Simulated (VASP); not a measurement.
# CsH in VASP: further runs, part 2 of 2

VASP 6.6.1. The steps go on from the part before.

## Step 4: Single point, r2SCAN (epitaxial xy strain -0.5%)

Contents of POSCAR:

```
CsH
1.0
    0.0000000000      3.4776987439      3.5352038094
    3.4776987439      0.0000000000      3.5352038094
    3.4776987439      3.4776987439      0.0000000000
Cs H
1 1
Direct
    0.0000000000      0.0000000000      0.0000000000
    0.2500000000      0.2500000000      0.2500000000
```

Contents of INCAR.step1:

```
SYSTEM = CsH
ALGO = Normal ; EDIFF = 1E-4
ENCUT = 520 ; GGA = PE
ISMEAR = 0 ; LASPH = .TRUE.
LCHARG = .FALSE. ; LREAL = .FALSE.
LWAVE = .TRUE. ; NBANDS = 12
NELM = 100 ; PREC = Accurate
SIGMA = 0.01
```

Contents of INCAR.step2:

```
SYSTEM = CsH
ALGO = Normal ; EDIFF = 1E-6
ENCUT = 520 ; ISIF = 2
ISMEAR = 0 ; ISTART = 1
LASPH = .TRUE. ; LCHARG = .FALSE.
LMIXTAU = .TRUE. ; LREAL = .FALSE.
LWAVE = .FALSE. ; METAGGA = R2SCAN
NBANDS = 12 ; NELM = 100
PREC = Accurate ; SIGMA = 0.01
```

Contents of KPOINTS:

```
k-points
0
G
  6 6 6
  0 0 0
```

On the command line:

```
$ cat potpaw_PBE.64/Cs_sv/POTCAR potpaw_PBE.64/H/POTCAR > POTCAR
$ cp INCAR.step1 INCAR
$ mpirun -np 1 vasp_std > vasp.out
$ cp INCAR.step2 INCAR
$ mpirun -np 1 vasp_std > vasp.out
```

It took 55 s on 1 thread of Intel Xeon 6975P-C (Granite Rapids), shared host; peak memory 0.26 GiB.

Results (log left out):

| Property | Result |
| --- | --- |
| Free energy | -28.8107 eV |
| Pressure | 0.0 GPa |
| Band gap on the k mesh | 3.14 eV (least direct gap 3.16 eV) |

Levels at points of the mesh, in eV from the valence-band top:
```csv
k point,band 1,band 2,band 3,band 4,band 5,band 6,band 7,band 8,band 9,band 10
"(0.00, 0.00, 0.00)",-21.76,-8.06,-8.06,-8.05,-1.01,4.48,5.53,5.59,5.59,7.15
"(0.50, 0.00, 0.00)",-21.73,-8.46,-8.11,-8.10,-0.27,3.92,5.43,5.52,6.64,8.23
"(0.50, 0.50, 0.00)",-21.72,-8.44,-8.18,-8.18,-0.02,3.14,4.63,8.14,8.14,8.32
"(0.50, 0.00, 0.50)",-21.72,-8.45,-8.20,-8.18,-0.04,3.15,4.68,8.03,8.11,8.31
```

Caveat: the cell differs from its parent crystal (epitaxial xy strain -0.5%); the structure was generated, so it needn't be the stable form of CsH; the PAW data sets were made with another functional, which shifts forces and pressure a little; spin-orbit coupling is left out, which moves the levels of the heavy elements.

## Step 5: Single point, r2SCAN (strain along [111] -0.5%)

Contents of POSCAR:

```
CsH
1.0
   -0.0116505821      3.4835240349      3.4835240349
    3.4835240349     -0.0116505821      3.4835240349
    3.4835240349      3.4835240349     -0.0116505821
Cs H
1 1
Direct
    0.0000000000      0.0000000000      0.0000000000
    0.2500000000      0.2500000000      0.2500000000
```

Contents of INCAR.step1:

```
SYSTEM = CsH
PREC = Accurate
ENCUT = 520
ISMEAR = 0
SIGMA = 0.01
LREAL = .False.
LASPH = .True.
NELM = 60
NBANDS = 12
GGA = PE
ALGO = Normal
EDIFF = 1E-4
LWAVE = .True.
LCHARG = .False.
```

Contents of INCAR.step2:

```
SYSTEM = CsH
PREC = Accurate
ENCUT = 520
EDIFF = 1E-6
ISMEAR = 0
SIGMA = 0.01
LREAL = .False.
LASPH = .True.
NELM = 60
ALGO = Normal
ISIF = 2
LWAVE = .False.
LCHARG = .True.
METAGGA = R2SCAN
LMIXTAU = .True.
LELF = .True.
LVHAR = .True.
NBANDS = 12
ISTART = 1
```

Contents of KPOINTS:

```
Automatic mesh
0
Gamma
  6 6 6
  0 0 0
```

On the command line:

```
$ cat potpaw_PBE.64/Cs_sv/POTCAR potpaw_PBE.64/H/POTCAR > POTCAR
$ cp INCAR.step1 INCAR
$ mpirun -np 1 vasp_std > vasp.out
$ cp INCAR.step2 INCAR
$ mpirun -np 1 vasp_std > vasp.out
```

It took 66 s on 1 thread of Intel Xeon 6975P-C (Granite Rapids), shared host; peak memory 0.26 GiB.

Results (log left out):

| Property | Result |
| --- | --- |
| Free energy | -28.8104 eV |
| Pressure | 0.0 GPa |
| Largest force | 0.008 eV/Å |
| Band gap on the k mesh | 3.15 eV (least direct gap 3.17 eV) |

Forces on the atoms (eV/Å):
```
Cs  -0.004 -0.004 -0.004
H    0.004  0.004  0.004
```

Levels at points of the mesh, in eV from the valence-band top:
```tsv
k point	band 2	band 3	band 4	band 5	band 6	band 7	band 8	band 9
(0.00, 0.00, 0.00)	-8.04	-8.04	-8.04	-1.01	4.49	5.57	5.57	5.61
(0.50, 0.00, 0.00)	-8.45	-8.09	-8.09	-0.27	3.93	5.47	5.51	6.66
(0.50, 0.50, 0.00)	-8.44	-8.17	-8.17	-0.03	3.15	4.68	8.11	8.14
(0.50, 0.50, 0.50)	-8.45	-8.09	-8.09	-0.26	3.95	5.47	5.47	6.65
```

Caveat: the cell differs from its parent crystal (strain along [111] -0.5%); the structure was generated, so it needn't be the stable form of CsH; the PAW data sets were made with another functional, which shifts forces and pressure a little; spin-orbit coupling is left out, which moves the levels of the heavy elements. A k mesh can miss the band edges.

## Step 6: Single point, r2SCAN (shear xy strain -0.5%)

Contents of POSCAR:

```
CsH
1.0
   -0.0087379365      3.4951746170      3.4951746170
    3.4951746170     -0.0087379365      3.4951746170
    3.4864366805      3.4864366805      0.0000000000
Cs H
1 1
Direct
   -0.0004193539     -0.0004193539      0.0004193539
    0.2504193539      0.2504193539      0.2495806461
```

Contents of INCAR.step1:

```
PREC = Accurate
ENCUT = 520
ISMEAR = 0
SIGMA = 0.01
LREAL = False
LASPH = True
NELM = 80
NBANDS = 12
GGA = PE
ALGO = Normal
EDIFF = 1E-4
LWAVE = True
LCHARG = False
```

Contents of INCAR.step2:

```
PREC = Accurate
ENCUT = 520
EDIFF = 1E-6
ISMEAR = 0
SIGMA = 0.01
LREAL = False
LASPH = True
NELM = 80
ALGO = Normal
ISIF = 2
LWAVE = False
LCHARG = False
METAGGA = R2SCAN
LMIXTAU = True
NBANDS = 12
ISTART = 1
```

Contents of KPOINTS:

```
regular mesh
0
Gamma
  6 6 6
```

Potentials or basis: VASP PAW PBE potentials, release 64 (Cs_sv, H).

On the command line:

```
$ cat potpaw_PBE.64/Cs_sv/POTCAR potpaw_PBE.64/H/POTCAR > POTCAR
$ cp INCAR.step1 INCAR
$ mpirun -np 1 vasp_std > vasp.out
$ cp INCAR.step2 INCAR
$ mpirun -np 1 vasp_std > vasp.out
```

OUTCAR:

```text
PREC = Accurate
   ENCUT = 520
   EDIFF = 1E-6
   ISMEAR = 0
   LREAL = False
   LASPH = True
   NELM = 80
   ISIF = 2
   METAGGA = R2SCAN
   ISTART = 1

 ion  position               nearest neighbor table
   1  1.000  1.000  0.000-
   2  0.250  0.250  0.250-

  LATTYP: Found a body centered orthorhombic cell.
 ALAT       =     4.9305660379
 B/A-ratio  =     1.0050125313
 C/A-ratio  =     1.4177579572

  Lattice vectors:

[... 544 lines left out ...]
     12       8.4797      0.00000

 [... further k-points ...]

------------------------ aborting loop because EDIFF is reached ----------------------------------------

  FORCE on cell =-STRESS in cart. coord.  units (eV):
  Direction    XX          YY          ZZ          XY          YZ          ZX
  --------------------------------------------------------------------------------------
  -------------------------------------------------------------------------------------
  Total        0.0067569      0.0067569      0.0067163      0.0073975      0.0000000      0.0000000
  in kB        0.1267730      0.1267730      0.1260113      0.1387910      0.0000000      0.0000000
  external PRESSURE =       0.1265191 kB  Pullay stress =       0.0000000 kB

 VOLUME and BASIS-vectors are now :
 -----------------------------------------------------------------------------
  energy-cutoff  :      520.00
  volume of cell :       85.40
      direct lattice vectors                 reciprocal lattice vectors
    -0.008737936  3.495174617  3.495174617    -0.142697625  0.142697625  0.143054369
     3.495174617 -0.008737936  3.495174617     0.142697625 -0.142697625  0.143054369
     3.486436681  3.486436681  0.000000000     0.143412901  0.143412901 -0.143054369

 POSITION                                       TOTAL-FORCE (eV/Angst)
 -----------------------------------------------------------------------------------
      3.48644      3.48644      6.98742         0.000000      0.000000     -0.001283
      1.74322      1.74322      1.75052        -0.000000     -0.000000      0.001283
 -----------------------------------------------------------------------------------
    total drift:                               -0.000000     -0.000000      0.000079

  FREE ENERGIE OF THE ION-ELECTRON SYSTEM (eV)
  ---------------------------------------------------
  free  energy   TOTEN  =       -28.8106220114 eV

  energy  without entropy=      -28.8106220114  energy(sigma->0) =      -28.81062201
```

OSZICAR.step1:

```text
N       E                     dE             d eps       ncg     rms          rms(c)
DAV:   1     0.486709066908E+02    0.48671E+02   -0.37646E+03  1104   0.654E+02
DAV:   2    -0.674008605506E+00   -0.49345E+02   -0.46529E+02  1452   0.106E+02
DAV:   3    -0.539133207038E+01   -0.47173E+01   -0.47100E+01  1400   0.381E+01
DAV:   4    -0.544318507797E+01   -0.51853E-01   -0.51849E-01  1264   0.464E+00
DAV:   5    -0.544346433132E+01   -0.27925E-03   -0.27925E-03  1428   0.345E-01    0.405E+00
DAV:   6    -0.458201624766E+01    0.86145E+00   -0.63392E-01  1224   0.294E+00    0.173E+00
DAV:   7    -0.440471321857E+01    0.17730E+00   -0.93945E-01  1228   0.292E+00    0.839E-01
DAV:   8    -0.446605231242E+01   -0.61339E-01   -0.17524E-01  1196   0.143E+00    0.705E-01
DAV:   9    -0.444346671713E+01    0.22586E-01   -0.72725E-02  1316   0.956E-01    0.889E-02
DAV:  10    -0.444491155117E+01   -0.14448E-02   -0.98744E-03  1184   0.332E-01    0.156E-01
DAV:  11    -0.444410957307E+01    0.80198E-03   -0.18754E-03  1240   0.157E-01    0.332E-02
DAV:  12    -0.444408764975E+01    0.21923E-04   -0.39999E-04  1336   0.776E-02
   1 F= -.44440876E+01 E0= -.44440876E+01  d E =-.251668E-23
```

It took 83 s on 1 thread of Intel Xeon 6975P-C (Granite Rapids), shared host; peak memory 0.27 GiB.

What came out:

| Quantity | Value |
| --- | --- |
| Free energy | -28.8106 eV |
| Pressure | 0.0 GPa |
| Band gap on the k mesh | 3.15 eV (least direct gap 3.18 eV) |

Levels at points of the mesh, in eV from the valence-band top:
| k point | band 3 | band 4 | band 5 | band 6 | band 7 | band 8 |
| --- | --- | --- | --- | --- | --- | --- |
| (0.00, 0.00, 0.00) | -8.05 | -8.05 | -1.01 | 4.49 | 5.56 | 5.58 |
| (0.50, 0.00, 0.00) | -8.10 | -8.10 | -0.26 | 3.92 | 5.48 | 5.50 |
| (0.50, 0.50, 0.00) | -8.18 | -8.18 | -0.03 | 3.15 | 4.68 | 8.09 |
| (0.00, 0.00, 0.50) | -8.10 | -8.10 | -0.26 | 3.94 | 5.46 | 5.49 |
| (0.50, 0.00, 0.50) | -8.18 | -8.18 | -0.03 | 3.15 | 4.68 | 8.11 |

Caveat: the cell differs from its parent crystal (shear xy strain -0.5%); the structure was generated, so it needn't be the stable form of CsH; the PAW data sets were made with another functional, which shifts forces and pressure a little; spin-orbit coupling is left out, which moves the levels of the heavy elements.

## Step 7: Summary

```csv
cell,gap on the mesh (eV),pressure (GPa)
"a = 4.844 Å, angles 60.0°, 2 atoms, atomic positions A",3.10,0.5
"a = 4.943 Å, angles 60.0°, 2 atoms, atomic positions A",3.15,0.0
"a = 4.959, b = 4.959, c = 4.918 Å, angles 60.3, 60.3, 59.5°, 2 atoms, atomic positions A",3.14,0.0
"a = 4.926 Å, angles 60.2°, 2 atoms, atomic positions A",3.15,0.0
"a = 4.943, b = 4.943, c = 4.931 Å, angles 60.1, 60.1, 60.2°, 2 atoms, atomic positions B",3.15,0.0
```

Alike in all rows: task single point; level r2SCAN; potentials or basis VASP PAW PBE potentials, release 64 (Cs_sv, H); no spin polarisation; k mesh 6 × 6 × 6; cutoff (eV) 520; smearing gaussian 0.01 eV.

Caveats: the structure was generated, so it needn't be the stable form of CsH; the PAW data sets were made with another functional, which shifts forces and pressure a little; spin-orbit coupling is left out, which moves the levels of the heavy elements.

Absolute energies hang on the potentials; compare differences alone.
